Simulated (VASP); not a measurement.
# BN (R3m) in VASP: notebook

BN is run at these levels: HSE06, r2SCAN; tasks: single point.

Program: VASP 6.6.1. These are calculated values, not measurements. Logs are shortened: lines on timing, memory, paths and dates and some standing lists are left out, and cuts for length are marked.

## (1) The cell of the first run

Symmetry: R3m, No. 160, trigonal system. Conventional cell: a = 2.552 Å, b = 2.552 Å, c = 6.168 Å, α = 90.00°, β = 90.00°, γ = 120.00°. B (site symmetry 3m) has 4 N at 1.54 to 1.56 Å within 2.1 Å. N (site symmetry 3m) has 4 B at 1.54 to 1.56 Å within 2.1 Å.

## (2) Single point, HSE06 (strain along [111] -1.4%)

Input file POSCAR:

```
BN
1.0
   -0.0162434291      1.7885820244      1.7885820244
    1.7885820244     -0.0162434291      1.7885820244
    1.7885820244      1.7885820244     -0.0162434291
B N
1 1
Direct
   -0.0000993362     -0.0000993362     -0.0000993362
    0.2500993362      0.2500993362      0.2500993362
```

Input file INCAR.step1:

```
SYSTEM = BN
  PREC = Accurate
  ENCUT = 520
  EDIFF = 1E-5
  ISMEAR = 0
  SIGMA = 0.01
  LREAL = .False.
  LASPH = .True.
  NELM = 60
  ALGO = Normal
  ISIF = 2
  LWAVE = .True.
  LCHARG = .False.
  NBANDS = 11
  GGA = PE
```

Input file INCAR.step2:

```
SYSTEM = BN
  PREC = Accurate
  ENCUT = 520
  EDIFF = 1E-6
  ISMEAR = 0
  SIGMA = 0.01
  LREAL = .False.
  LASPH = .True.
  NELM = 60
  ALGO = Normal
  ISIF = 2
  LWAVE = .False.
  LCHARG = .False.
  GGA = PE
  LHFCALC = .True.
  HFSCREEN = 0.2079
  PRECFOCK = Normal
  NBANDS = 11
  ISTART = 1
```

Input file KPOINTS:

```
regular mesh
0
Gamma
  8 8 8
  0 0 0
```

Potentials or basis: VASP PAW PBE potentials, release 64 (B, N).

Command:

```console
$ cat potpaw_PBE.64/B/POTCAR potpaw_PBE.64/N/POTCAR > POTCAR
$ cp INCAR.step1 INCAR
$ mpirun -np 1 vasp_std > vasp.out
$ cp INCAR.step2 INCAR
$ mpirun -np 1 vasp_std > vasp.out
```

OUTCAR:

```text
SYSTEM = BN
   PREC = Accurate
   ENCUT = 520
   EDIFF = 1E-6
   ISMEAR = 0
   LREAL = .False.
   LASPH = .True.
   NELM = 60
   ISIF = 2
   GGA = PE
   LHFCALC = .True.
   HFSCREEN = 0.2079
   PRECFOCK = Normal
   ISTART = 1

 ion  position               nearest neighbor table
   1  1.000  1.000  1.000-   2 1.54   2 1.56   2 1.56   2 1.56
   2  0.250  0.250  0.250-   1 1.54   1 1.56   1 1.56   1 1.56

  LATTYP: Found a trigonal (rhomboedric) cell.
 ALAT       =     2.5294891115
 COS(alpha) =     0.4908980202

  Lattice vectors:

 A1 = (  -0.0162434291,   1.7885820244,   1.7885820244)
 A2 = (   1.7885820244,  -0.0162434291,   1.7885820244)
 A3 = (   1.7885820244,   1.7885820244,  -0.0162434291)

Analysis of symmetry for initial positions (statically):
=====================================================================
 Subroutine PRICEL returns:
 Original cell was already a primitive cell.

 Routine SETGRP: Setting up the symmetry group for a
 trigonal (rhombohedral) supercell.

 Subroutine GETGRP returns: Found  6 space group operations
 (whereof  6 operations were pure point group operations)
 out of a pool of 12 trial point group operations.

The static configuration has the point symmetry C_3v.

Analysis of symmetry for dynamics (positions and initial velocities):
=====================================================================
 Subroutine PRICEL returns:
 Original cell was already a primitive cell.

 Routine SETGRP: Setting up the symmetry group for a
 trigonal (rhombohedral) supercell.

 Subroutine GETGRP returns: Found  6 space group operations
 (whereof  6 operations were pure point group operations)
 out of a pool of 12 trial point group operations.

The dynamic configuration has the point symmetry C_3v.

 Subroutine INISYM returns: Found  6 space group operations
 (whereof  6 operations are pure point group operations),
 and found     1 'primitive' translations

----------------------------------------------------------------------------------------

                                     Primitive cell

  volume of cell :      11.5993

  direct lattice vectors                    reciprocal lattice vectors
    -0.016243429  1.788582024  1.788582024    -0.275771382  0.278298818  0.278298818
[... 98 lines left out ...]
   NUPDOWN=      -1.0000    fix difference up-down
   EMIN   =  10.00;   EMAX   =-10.00  energy-range for DOS
   EFERMI =   0.00;   METHOD = LEGACY
   ISMEAR =     0;   SIGMA  =   0.01  broadening in eV -4-tet -1-fermi 0-gaus
   EFERMI_NEDOS =   21; number of points for ismear=-14 and -15
   IALGO  =     38    algorithm
   IMIX   =      1    mixing-type and parameters
     AMIX     =   0.40;   BMIX     =  1.00
     AMIX_MAG =   1.60;   BMIX_MAG =  1.00
  volume/ion in A,a.u.               =       5.80        39.14
  Fermi-wavevector in a.u.,A,eV,Ry     =   1.446418  2.733334 28.465103  2.092126
  Thomas-Fermi vector in A             =   2.564489
   LORBIT       =      0    0 simple, 1 ext, 2 COOP (PROOUT), +10 PAW based schemes
   GGA     = PE    functional components
   LHFCALC =     T    Hartree Fock is set to
   PRECFOCK=normal    Normal, Fast or Accurate (Low or Medium for compatibility)
   ENCUT4O =  -1.0   cutoff for four orbital integrals eV
   NKREDX  =     1    reduce k-point grid by
   NKREDY  =     1    reduce k-point grid by
   NKREDZ  =     1    reduce k-point grid by
   AEXX    =    0.2500 exact exchange contribution
   HFSCREEN=    0.2079 screening length (either q_TF or 0.3 A-1)
   HFSCREENC=   0.2079 screening length for correlation (either q_TF or 0.3 A-1)
   ENCUTFOCK=  -1.0 apply spherical cutoff to Coloumb kernel
   IVDW    =     0    specifies the selected vdW correction
   LEPSILON=     F    determine dielectric tensor
   LRPA    =     F    only Hartree local field effects (RPA)
 non-spin polarized calculation
 Gauss-broadening in eV      SIGMA  =   0.01
  energy-cutoff  :      520.00
  volume of cell :       11.60
 maximum number of plane-waves:       331
  NGX = 16; NGY = 16; NGZ = 16

 number of electron       7.9999999 magnetization

 Free energy of the ion-electron system (eV)
  ---------------------------------------------------
  ext. energy  EPLUGINS =         0.00000000
  ---------------------------------------------------
  free energy    TOTEN  =       -20.32396366 eV

  energy without entropy =      -20.32396366  energy(sigma->0) =      -20.32396366

 E-fermi :   6.8466     XC(G=0): -10.5572

 val. band max:        6.8041094657   @ k =   0.0000   0.0000   0.0000
 cond. band min:      12.5563938177   @ k =   0.5000   0.5000  -0.0000
 fundamental gap:      5.7522843519
 Fermi energy:         6.8465812365

 k-point     1 :       0.0000    0.0000    0.0000
  band No.  band energies     occupation
      1     -15.5574      2.00000
      2       6.7441      2.00000
      3       6.7441      2.00000
      4       6.8041      2.00000
      5      17.2848      0.00000
      6      17.2848      0.00000
      7      17.5936      0.00000
      8      19.2761      0.00000
      9      33.8487      0.00000
     10      36.7572      0.00000
     11      36.7572      0.00000
[... 309 lines left out ...]
 k-point    24 :       0.3750    0.1250    0.1250
  band No.  band energies     occupation
      1     -13.0428      2.00000
      2      -0.5358      2.00000
      3       3.3768      2.00000
      4       5.4674      2.00000
      5      19.2332      0.00000
      6      19.3046      0.00000
      7      19.7650      0.00000
      8      22.9605      0.00000
      9      30.3166      0.00000
     10      31.5831      0.00000
     11      36.2374      0.00000

 [... further k-points ...]

------------------------ aborting loop because EDIFF is reached ----------------------------------------

  FORCE on cell =-STRESS in cart. coord.  units (eV):
  Direction    XX          YY          ZZ          XY          YZ          ZX
  --------------------------------------------------------------------------------------
  -------------------------------------------------------------------------------------
  Total        0.1162123      0.1162123      0.1162123      0.3216009      0.3216009      0.3216009
  in kB       16.0520304     16.0520304     16.0520304     44.4216980     44.4216980     44.4216980
  external PRESSURE =      16.0520304 kB  Pullay stress =       0.0000000 kB

 VOLUME and BASIS-vectors are now :
 -----------------------------------------------------------------------------
  energy-cutoff  :      520.00
  volume of cell :       11.60
      direct lattice vectors                 reciprocal lattice vectors
    -0.016243429  1.788582024  1.788582024    -0.275771382  0.278298818  0.278298818
     1.788582024 -0.016243429  1.788582024     0.278298818 -0.275771382  0.278298818
     1.788582024  1.788582024 -0.016243429     0.278298818  0.278298818 -0.275771382

 POSITION                                       TOTAL-FORCE (eV/Angst)
 -----------------------------------------------------------------------------------
      3.56057      3.56057      3.56057        -0.008280     -0.008280     -0.008280
      0.89058      0.89058      0.89058         0.008280      0.008280      0.008280
 -----------------------------------------------------------------------------------
    total drift:                                0.000002      0.000002      0.000002

  FREE ENERGIE OF THE ION-ELECTRON SYSTEM (eV)
  ---------------------------------------------------
  free  energy   TOTEN  =       -20.3239636613 eV

  energy  without entropy=      -20.3239636613  energy(sigma->0) =      -20.32396366
```

OUTCAR.step1:

```text
SYSTEM = BN
   PREC = Accurate
   ENCUT = 520
   EDIFF = 1E-5
   ISMEAR = 0
   LREAL = .False.
   LASPH = .True.
[... 558 lines left out ...]
      3.56057      3.56057      3.56057        -0.011939     -0.011939     -0.011939
      0.89058      0.89058      0.89058         0.011939      0.011939      0.011939
 -----------------------------------------------------------------------------------
    total drift:                                0.000093      0.000093      0.000093

  FREE ENERGIE OF THE ION-ELECTRON SYSTEM (eV)
  ---------------------------------------------------
  free  energy   TOTEN  =       -17.4359412783 eV

  energy  without entropy=      -17.4359412783  energy(sigma->0) =      -17.43594128
```

OSZICAR.step1:

```text
N       E                     dE             d eps       ncg     rms          rms(c)
DAV:   1     0.107349899461E+02    0.10735E+02   -0.49772E+03  1502   0.720E+02
DAV:   2    -0.179567144863E+02   -0.28692E+02   -0.27906E+02  1746   0.167E+02
DAV:   3    -0.184302709878E+02   -0.47356E+00   -0.47267E+00  1688   0.183E+01
DAV:   4    -0.184308184279E+02   -0.54744E-03   -0.54743E-03  1529   0.695E-01
DAV:   5    -0.184308188874E+02   -0.45943E-06   -0.45942E-06  1652   0.200E-02    0.681E+00
DAV:   6    -0.175286100187E+02    0.90221E+00   -0.29117E+00  1490   0.995E+00    0.333E+00
DAV:   7    -0.174505470187E+02    0.78063E-01   -0.11236E-01  1616   0.274E+00    0.195E+00
DAV:   8    -0.174356594470E+02    0.14888E-01   -0.36415E-02  1609   0.139E+00    0.203E-01
DAV:   9    -0.174358515988E+02   -0.19215E-03   -0.93931E-04  1505   0.261E-01    0.853E-02
DAV:  10    -0.174359361516E+02   -0.84553E-04   -0.11954E-04  1586   0.933E-02    0.153E-02
DAV:  11    -0.174359412783E+02   -0.51267E-05   -0.87783E-06  1554   0.245E-02
   1 F= -.17435941E+02 E0= -.17435941E+02  d E =-.227220-128
```

It took 46 min on 1 thread of Intel Xeon 8259CL, shared host; peak memory 0.24 GiB.

Results:

```
Free energy            : -20.3240 eV
Pressure               : 1.6 GPa
Largest force          : 0.014 eV/Å
Band gap on the k mesh : 5.75 eV (least direct gap 10.48 eV)
```

Forces in eV/Å, atoms in the order of the input:
```
B   -0.008 -0.008 -0.008
N    0.008  0.008  0.008
```

Levels at points of the mesh, in eV from the valence-band top:
```csv
k point,band 1,band 2,band 3,band 4,band 5,band 6,band 7,band 8
"(0.00, 0.00, 0.00)",-22.36,-0.06,-0.06,0.00,10.48,10.48,10.79,12.47
"(0.50, 0.00, 0.00)",-17.79,-11.86,-2.15,-2.13,12.10,12.49,12.78,17.53
"(0.50, 0.50, 0.00)",-16.24,-9.93,-5.54,-5.35,5.75,10.81,20.69,20.70
"(0.50, 0.50, 0.50)",-17.62,-11.81,-2.29,-2.29,11.79,12.46,12.46,17.52
```

Caveat: the cell differs from its parent crystal (strain along [111] -1.4%); the PAW data sets were made with another functional, which shifts forces and pressure a little. A k mesh can miss the band edges.

## (3) Single point, r2SCAN (strain along [111] -1.4%)

POSCAR is that of step 2.

Input file INCAR.step1:

```
SYSTEM = BN
ALGO = Normal
EDIFF = 1E-5
ENCUT = 1460
GGA = PE
GGA_COMPAT = .FALSE.
ISMEAR = 0
LASPH = .TRUE.
LCHARG = .FALSE.
LREAL = .FALSE.
LWAVE = .TRUE.
NBANDS = 11
NELM = 120
PREC = Accurate
SIGMA = 0.01
```

Input file INCAR.step2:

```
SYSTEM = BN
ALGO = Normal
EDIFF = 1E-6
ENCUT = 1460
GGA_COMPAT = .FALSE.
ISIF = 2
ISMEAR = 0
ISTART = 1
LASPH = .TRUE.
LCHARG = .FALSE.
LMIXTAU = .TRUE.
LREAL = .FALSE.
LWAVE = .FALSE.
METAGGA = R2SCAN
NBANDS = 11
NELM = 120
PREC = Accurate
SIGMA = 0.01
```

Input file KPOINTS:

```
k-points
0
G
  12 12 12
  0 0 0
```

Potentials or basis: VASP PAW PBE potentials, release 64 (B_h, N_h).

Command:

```console
$ cat potpaw_PBE.64/B_h/POTCAR potpaw_PBE.64/N_h/POTCAR > POTCAR
$ cp INCAR.step1 INCAR
$ mpirun -np 1 vasp_std > vasp.out
$ cp INCAR.step2 INCAR
$ mpirun -np 1 vasp_std > vasp.out
```

OUTCAR:

```text
SYSTEM = BN
   EDIFF = 1E-6
   ENCUT = 1460
   ISIF = 2
   ISMEAR = 0
   ISTART = 1
   LASPH = .TRUE.
   LREAL = .FALSE.
   METAGGA = R2SCAN
   NELM = 120
   PREC = Accurate

 ion  position               nearest neighbor table
   1  1.000  1.000  1.000-
   2  0.250  0.250  0.250-

  LATTYP: Found a trigonal (rhomboedric) cell.
 ALAT       =     2.5294891115
 COS(alpha) =     0.4908980202

  Lattice vectors:

 A1 = (  -0.0162434291,   1.7885820244,   1.7885820244)
[... 519 lines left out ...]

 [... further k-points ...]

------------------------ aborting loop because EDIFF is reached ----------------------------------------

  FORCE on cell =-STRESS in cart. coord.  units (eV):
  Direction    XX          YY          ZZ          XY          YZ          ZX
  --------------------------------------------------------------------------------------
  -------------------------------------------------------------------------------------
  Total        0.3681241      0.3681241      0.3681241      0.3187170      0.3187170      0.3187170
  in kB       50.8478017     50.8478017     50.8478017     44.0233458     44.0233458     44.0233458
  external PRESSURE =      50.8478017 kB  Pullay stress =       0.0000000 kB

 VOLUME and BASIS-vectors are now :
 -----------------------------------------------------------------------------
  energy-cutoff  :     1460.00
  volume of cell :       11.60
      direct lattice vectors                 reciprocal lattice vectors
    -0.016243429  1.788582024  1.788582024    -0.275771382  0.278298818  0.278298818
     1.788582024 -0.016243429  1.788582024     0.278298818 -0.275771382  0.278298818
     1.788582024  1.788582024 -0.016243429     0.278298818  0.278298818 -0.275771382

 POSITION                                       TOTAL-FORCE (eV/Angst)
 -----------------------------------------------------------------------------------
      3.56057      3.56057      3.56057        -0.000257     -0.000257     -0.000257
      0.89058      0.89058      0.89058         0.000257      0.000257      0.000257
 -----------------------------------------------------------------------------------
    total drift:                               -0.000201     -0.000201     -0.000201

  FREE ENERGIE OF THE ION-ELECTRON SYSTEM (eV)
  ---------------------------------------------------
  free  energy   TOTEN  =       -19.1971686633 eV

  energy  without entropy=      -19.1971686633  energy(sigma->0) =      -19.19716866
```

Wall time 2.7 min (1 thread of Intel Xeon Platinum 8488C (Sapphire Rapids), shared host); peak memory 0.25 GiB.

Results:

- Free energy: -19.1972 eV
- Pressure: 5.1 GPa
- Band gap on the k mesh: 4.96 eV (least direct gap 9.47 eV)

Levels at points of the mesh, in eV from the valence-band top:
```tsv
k point	band 1	band 2	band 3	band 4	band 5	band 6	band 7	band 8	band 9
(0.00, 0.00, 0.00)	-21.54	-0.07	-0.07	0.00	9.47	9.47	9.77	11.40	26.45
(0.50, 0.00, 0.00)	-17.20	-11.30	-2.06	-2.05	11.03	11.46	11.74	16.56	25.13
(0.50, 0.50, 0.00)	-15.71	-9.48	-5.32	-5.13	4.96	9.89	19.51	19.52	22.50
(0.50, 0.50, 0.50)	-17.04	-11.25	-2.20	-2.20	10.72	11.43	11.43	16.57	25.07
```

Caveat: the cell differs from its parent crystal (strain along [111] -1.4%); the cell stands under pressure; the PAW data sets were made with another functional, which shifts forces and pressure a little.
